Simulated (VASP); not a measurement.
# Si6Ge (P-31m) in VASP: single point with PBE

Aim: the single point of Si6Ge with PBE.

Program: VASP 6.6.1. These are calculated values, not measurements. Logs are shortened: lines on timing, memory, paths and dates and some standing lists are left out, and cuts for length are marked.

### Step 1. The cell of the first run

The structure is trigonal, space group P-31m (No. 162). Conventional cell: a = 5.135 Å, b = 5.135 Å, c = 5.408 Å, α = 90.00°, β = 90.00°, γ = 120.00°. Within 3.3 Å of Si (site symmetry m) lie 9 Si at 2.40 to 3.25 Å and 1 Ge at 2.55 Å. Ge (site symmetry -3m) has 6 Si at 2.55 Å within 3.4 Å.

The cell was generated, and may not be a known phase.

### Step 2. Single point, PBE

File INCAR:

```
SYSTEM = Si6Ge
ALGO = Normal ; EDIFF = 1E-6
ENCUT = 500 ; GGA = PE
GGA_COMPAT = .FALSE. ; ISIF = 2
ISMEAR = 0 ; LASPH = .TRUE.
LCHARG = .FALSE. ; LREAL = .FALSE.
LWAVE = .FALSE. ; NBANDS = 28
NELM = 120 ; PREC = Accurate
SIGMA = 0.2
```

File KPOINTS:

```
k-points
0
G
  4 4 4
  0 0 0
```

File POSCAR:

```
Si6Ge
1.0
    5.1347451712      0.0000000000      0.0000000000
   -2.5673725856      4.4468197602      0.0000000000
    0.0000000000      0.0000000000      5.4084591094
Si Ge
6 1
Direct
    0.6344128698      0.0000000000      0.1816586241
    0.0000000000      0.6344128698      0.1816586241
    0.3655871302      0.3655871302      0.1816586241
    0.0000000000      0.3655871302      0.8183413759
    0.3655871302      0.0000000000      0.8183413759
    0.6344128698      0.6344128698      0.8183413759
    0.0000000000      0.0000000000      0.5000000000
```

Potentials or basis: VASP PAW PBE potentials, release 64 (Si, Ge_d).

The run is started by

```console
$ cat potpaw_PBE.64/Si/POTCAR potpaw_PBE.64/Ge_d/POTCAR > POTCAR
$ mpirun -np 1 vasp_std > vasp.out
```

OUTCAR:

```text
SYSTEM = Si6Ge
   EDIFF = 1E-6
   ENCUT = 500
   GGA = PE
   ISIF = 2
   ISMEAR = 0
   LASPH = .TRUE.
   LREAL = .FALSE.
   NELM = 120
   PREC = Accurate

 ion  position               nearest neighbor table
   1  0.634  0.000  0.182-   5 2.40   7 2.55   6 2.72   4 2.72   2 2.83   3 2.83   3 2.83   2 2.83

   2  0.000  0.634  0.182-   4 2.40   7 2.55   5 2.72   6 2.72   1 2.83   1 2.83   3 2.83   3 2.83

   3  0.366  0.366  0.182-   6 2.40   7 2.55   5 2.72   4 2.72   1 2.83   1 2.83   2 2.83   2 2.83

   4  0.000  0.366  0.818-   2 2.40   7 2.55   1 2.72   3 2.72   5 2.83   5 2.83   6 2.83   6 2.83

   5  0.366  0.000  0.818-   1 2.40   7 2.55   3 2.72   2 2.72   6 2.83   4 2.83   4 2.83   6 2.83

   6  0.634  0.634  0.818-   3 2.40   7 2.55   1 2.72   2 2.72   5 2.83   5 2.83   4 2.83   4 2.83

   7  0.000  0.000  0.500-   2 2.55   3 2.55   4 2.55   6 2.55   5 2.55   1 2.55

  LATTYP: Found a hexagonal cell.
 ALAT       =     5.1347451712
 C/A-ratio  =     1.0533062361

  Lattice vectors:

 A1 = (   5.1347451712,   0.0000000000,   0.0000000000)
 A2 = (  -2.5673725856,   4.4468197602,   0.0000000000)
 A3 = (   0.0000000000,   0.0000000000,   5.4084591094)

Analysis of symmetry for initial positions (statically):
=====================================================================
 Subroutine PRICEL returns:
 Original cell was already a primitive cell.

 Routine SETGRP: Setting up the symmetry group for a
 hexagonal supercell.

 Subroutine GETGRP returns: Found 12 space group operations
 (whereof 12 operations were pure point group operations)
 out of a pool of 24 trial point group operations.

The static configuration has the point symmetry D_3d.

Analysis of symmetry for dynamics (positions and initial velocities):
=====================================================================
 Subroutine PRICEL returns:
 Original cell was already a primitive cell.

 Routine SETGRP: Setting up the symmetry group for a
 hexagonal supercell.

 Subroutine GETGRP returns: Found 12 space group operations
 (whereof 12 operations were pure point group operations)
 out of a pool of 24 trial point group operations.

The dynamic configuration has the point symmetry D_3d.

 Subroutine INISYM returns: Found 12 space group operations
 (whereof 12 operations are pure point group operations),
 and found     1 'primitive' translations

----------------------------------------------------------------------------------------

                                     Primitive cell

  volume of cell :     123.4929

  direct lattice vectors                    reciprocal lattice vectors
     5.134745171  0.000000000  0.000000000     0.194751632  0.112439907  0.000000000
    -2.567372586  4.446819760  0.000000000     0.000000000  0.224879814  0.000000000
     0.000000000  0.000000000  5.408459109     0.000000000  0.000000000  0.184895546

  length of vectors
     5.134745171  5.134745171  5.408459109     0.224879814  0.224879814  0.184895546

  position of ions in fractional coordinates (direct lattice)
     0.634412870  0.000000000  0.181658624
     0.000000000  0.634412870  0.181658624
     0.365587130  0.365587130  0.181658624
     0.000000000  0.365587130  0.818341376
     0.365587130  0.000000000  0.818341376
     0.634412870  0.634412870  0.818341376
     0.000000000  0.000000000  0.500000000

  ion indices of the primitive-cell ions
   primitive index   ion index
                 1           1
                 2           2
                 3           3
                 4           4
                 5           5
                 6           6
                 7           7

----------------------------------------------------------------------------------------

 KPOINTS: k-points

Automatic generation of k-mesh.
 Grid dimensions read from file:
 generate k-points for:    4    4    4

 Generating k-lattice:

  Cartesian coordinates                     Fractional coordinates (reciprocal lattice)
     0.048687908  0.028109977  0.000000000     0.250000000  0.000000000  0.000000000
     0.000000000  0.056219953  0.000000000     0.000000000  0.250000000  0.000000000
     0.000000000  0.000000000  0.046223886     0.000000000  0.000000000  0.250000000

  Length of vectors
     0.056219953  0.056219953  0.046223886

  Shift w.r.t. Gamma in fractional coordinates (k-lattice)
     0.000000000  0.000000000  0.000000000

 Subroutine IBZKPT returns following result:
 ===========================================

 Found     13 irreducible k-points:

 Following reciprocal coordinates:
            Coordinates               Weight
  0.000000  0.000000  0.000000      1.000000
  0.250000  0.000000  0.000000      6.000000
  0.500000  0.000000  0.000000      3.000000
  0.250000  0.250000  0.000000      6.000000
  0.000000  0.000000  0.250000      2.000000
  0.250000  0.000000  0.250000     12.000000
  0.500000  0.000000  0.250000      6.000000
  0.250000  0.250000  0.250000      6.000000
 -0.250000  0.500000  0.250000      6.000000
  0.000000  0.000000  0.500000      1.000000
  0.250000  0.000000  0.500000      6.000000
  0.500000  0.000000  0.500000      3.000000
  0.250000  0.250000  0.500000      6.000000
   k-points           NKPTS =     13   k-points in BZ     NKDIM =     13   number of bands    NBANDS=     28
   number of dos      NEDOS =    301   number of ions     NIONS =      7
   total plane-waves  NPLWV =  64000
   dimension x,y,z NGX =    40 NGY =   40 NGZ =   40
   dimension x,y,z NGXF=    80 NGYF=   80 NGZF=   80
   ions per type =               6   1
   NGX,Y,Z   is equivalent  to a cutoff of  12.95, 12.95, 12.30 a.u.
   NGXF,Y,Z  is equivalent  to a cutoff of  25.90, 25.90, 24.59 a.u.
 SYSTEM =  Si6Ge
   PREC   = accura    normal or accurate (medium, high low for compatibility)
   ISTART =      0    job   : 0-new  1-cont  2-samecut
   ICHARG =      2    charge: 1-file 2-atom 10-const
   ISPIN  =      1    spin polarized calculation?
   LNONCOLLINEAR =      F non collinear calculations
   LSORBIT =      F    spin-orbit coupling
   LASPH  =      T    aspherical Exc in radial PAW
   ENCUT  =  500.0 eV  36.75 Ry    6.06 a.u.   9.36  9.36  9.86*2*pi/ulx,y,z
   NELM   =    120;   NELMIN=  2; NELMDL= -5     # of ELM steps
   EDIFF  = 0.1E-05   stopping-criterion for ELM
   LREAL  =      F    real-space projection
   EDIFFG = 0.1E-04   stopping-criterion for IOM
   NSW    =      0    number of steps for IOM
   IBRION =     -1    ionic relax: 0-MD 1-quasi-New 2-CG
   NFREE  =      0    steps in history (QN), initial steepest desc. (CG)
   ISIF   =      2    stress and relaxation
   ISYM   =      2    0-nonsym 1-usesym 2-fastsym
   POTIM  = 0.5000    time-step for ionic-motion
   TEBEG  =    0.0;   TEEND  =   0.0 temperature during run
   PSTRESS=    0.0 pullay stress
   NELECT =      38.0000    total number of electrons
   NUPDOWN=      -1.0000    fix difference up-down
   EMIN   =  10.00;   EMAX   =-10.00  energy-range for DOS
   EFERMI =   0.00;   METHOD = LEGACY
   ISMEAR =     0;   SIGMA  =   0.20  broadening in eV -4-tet -1-fermi 0-gaus
   EFERMI_NEDOS =   21; number of points for ismear=-14 and -15
   IALGO  =     38    algorithm
   IMIX   =      4    mixing-type and parameters
     AMIX     =   0.40;   BMIX     =  1.00
     AMIX_MAG =   1.60;   BMIX_MAG =  1.00
  volume/ion in A,a.u.               =      17.64       119.05
  Fermi-wavevector in a.u.,A,eV,Ry     =   1.105237  2.088595 16.620177  1.221549
  Thomas-Fermi vector in A             =   2.241721
   LORBIT       =      0    0 simple, 1 ext, 2 COOP (PROOUT), +10 PAW based schemes
   GGA     = PE    functional components
   LHFCALC =     F    Hartree Fock is set to
   AEXX    =    0.0000 exact exchange contribution
   IVDW    =     0    specifies the selected vdW correction
   LEPSILON=     F    determine dielectric tensor
   LRPA    =     F    only Hartree local field effects (RPA)
 non-spin polarized calculation
 Gauss-broadening in eV      SIGMA  =   0.20
  energy-cutoff  :      500.00
  volume of cell :      123.49
 maximum number of plane-waves:      3188
 NGX is ok and might be reduce to    40

 number of electron      37.9999986 magnetization

 Free energy of the ion-electron system (eV)
  ---------------------------------------------------
  ext. energy  EPLUGINS =         0.00000000
  ---------------------------------------------------
  free energy    TOTEN  =       -32.76087655 eV

  energy without entropy =      -32.68738771  energy(sigma->0) =      -32.72413213

 E-fermi :   7.5478     XC(G=0): -10.4095

 val. band max:        7.5382066935   @ k =   0.2500   0.0000   0.0000
 cond. band min:       7.6102609037   @ k =   0.0000   0.0000   0.0000
 fundamental gap:      0.0720542102
 Fermi energy:         7.5477574491

 k-point     1 :       0.0000    0.0000    0.0000
  band No.  band energies     occupation
      1     -17.1760      2.00000
      2     -17.1760      2.00000
      3     -17.1497      2.00000
      4     -17.1497      2.00000
      5     -17.1401      2.00000
      6      -5.8295      2.00000
[... 20 lines left out ...]
     27      13.5870      0.00000
     28      13.5878      0.00000

 k-point     2 :       0.2500    0.0000    0.0000
  band No.  band energies     occupation
      1     -17.1760      2.00000
      2     -17.1760      2.00000
      3     -17.1497      2.00000
      4     -17.1496      2.00000
      5     -17.1400      2.00000
      6      -5.3887      2.00000
[... 20 lines left out ...]
     27      11.1102      0.00000
     28      13.2305      0.00000

 k-point     3 :       0.5000    0.0000    0.0000
  band No.  band energies     occupation
      1     -17.1760      2.00000
      2     -17.1760      2.00000
      3     -17.1497      2.00000
      4     -17.1496      2.00000
      5     -17.1400      2.00000
      6      -4.1931      2.00000
[... 20 lines left out ...]
     27      11.7636      0.00000
     28      11.9290      0.00000

 k-point     4 :       0.2500    0.2500    0.0000
  band No.  band energies     occupation
      1     -17.1760      2.00000
      2     -17.1760      2.00000
      3     -17.1497      2.00000
      4     -17.1496      2.00000
      5     -17.1400      2.00000
      6      -4.5232      2.00000
[... 20 lines left out ...]
     27      12.1668      0.00000
     28      12.4541      0.00000

 k-point     5 :       0.0000    0.0000    0.2500
  band No.  band energies     occupation
      1     -17.1760      2.00000
      2     -17.1760      2.00000
      3     -17.1497      2.00000
      4     -17.1497      2.00000
      5     -17.1400      2.00000
      6      -5.5974      2.00000
[... 20 lines left out ...]
     27      12.4802      0.00000
     28      13.6470      0.00000

 k-point     6 :       0.2500    0.0000    0.2500
  band No.  band energies     occupation
      1     -17.1760      2.00000
      2     -17.1760      2.00000
      3     -17.1497      2.00000
      4     -17.1496      2.00000
      5     -17.1399      2.00000
      6      -5.1570      2.00000
[... 122 lines left out ...]
      5     -17.1398      2.00000
      6      -5.2247      2.00000
[... 20 lines left out ...]
     27      12.5458      0.00000
     28      12.5458      0.00000

 k-point    11 :       0.2500    0.0000    0.5000
  band No.  band energies     occupation
      1     -17.1761      2.00000
      2     -17.1760      2.00000
      3     -17.1497      2.00000
      4     -17.1496      2.00000
      5     -17.1397      2.00000
      6      -4.7808      2.00000
[... 20 lines left out ...]
     27      11.3164      0.00000
     28      12.0514      0.00000

 k-point    12 :       0.5000    0.0000    0.5000
  band No.  band energies     occupation
      1     -17.1761      2.00000
      2     -17.1761      2.00000
      3     -17.1497      2.00000
      4     -17.1496      2.00000
      5     -17.1397      2.00000
      6      -3.6708      2.00000
[... 20 lines left out ...]
     27      10.5654      0.00000
     28      11.1656      0.00000

 k-point    13 :       0.2500    0.2500    0.5000
  band No.  band energies     occupation
      1     -17.1761      2.00000
      2     -17.1761      2.00000
      3     -17.1497      2.00000
      4     -17.1496      2.00000
      5     -17.1397      2.00000
      6      -3.9150      2.00000
[... 20 lines left out ...]
     27      11.1240      0.00000
     28      11.1695      0.00000

------------------------ aborting loop because EDIFF is reached ----------------------------------------

  FORCE on cell =-STRESS in cart. coord.  units (eV):
  Direction    XX          YY          ZZ          XY          YZ          ZX
  --------------------------------------------------------------------------------------
  -------------------------------------------------------------------------------------
  Total       -0.4850560     -0.4850560      0.3947479     -0.0000000      0.0000000     -0.0000000
  in kB       -6.2930401     -6.2930401      5.1213970     -0.0000000      0.0000000     -0.0000000
  external PRESSURE =      -2.4882277 kB  Pullay stress =       0.0000000 kB

 VOLUME and BASIS-vectors are now :
 -----------------------------------------------------------------------------
  energy-cutoff  :      500.00
  volume of cell :      123.49
      direct lattice vectors                 reciprocal lattice vectors
     5.134745171  0.000000000  0.000000000     0.194751632  0.112439907  0.000000000
    -2.567372586  4.446819760  0.000000000     0.000000000  0.224879814  0.000000000
     0.000000000  0.000000000  5.408459109     0.000000000  0.000000000  0.184895546

 POSITION                                       TOTAL-FORCE (eV/Angst)
 -----------------------------------------------------------------------------------
      3.25755      0.00000      0.98249         0.017735      0.000000      0.015532
     -1.62877      2.82112      0.98249        -0.008867      0.015359      0.015532
      0.93860      1.62570      0.98249        -0.008867     -0.015359      0.015532
     -0.93860      1.62570      4.42597         0.008867     -0.015359     -0.015532
      1.87720      0.00000      4.42597        -0.017735     -0.000000     -0.015532
      1.62877      2.82112      4.42597         0.008867      0.015359     -0.015532
      0.00000      0.00000      2.70423         0.000000      0.000000      0.000000
 -----------------------------------------------------------------------------------
    total drift:                               -0.000000     -0.000000     -0.000000

  FREE ENERGIE OF THE ION-ELECTRON SYSTEM (eV)
  ---------------------------------------------------
  free  energy   TOTEN  =       -32.7608765496 eV

  energy  without entropy=      -32.6873877068  energy(sigma->0) =      -32.72413213
```

It took 35 s on 1 thread of Intel Xeon 8481C, shared host; peak memory 0.24 GiB.

Results:

| Quantity | Value |
| --- | --- |
| Free energy | -32.7609 eV |
| Pressure | -0.2 GPa |
| Largest force | 0.024 eV/Å |
| Band gap on the k mesh | zero (bands 19 and 20 overlap by 2.07 eV) |

Forces on the atoms (eV/Å):
```
Si   0.018  0.000  0.016
Si  -0.009  0.015  0.016
Si  -0.009 -0.015  0.016
Si   0.009 -0.015 -0.016
Si  -0.018  0.000 -0.016
Si   0.009  0.015 -0.016
Ge   0.000  0.000  0.000
```

The gap in the log of VASP goes by the Fermi energy; the results here count the filled bands.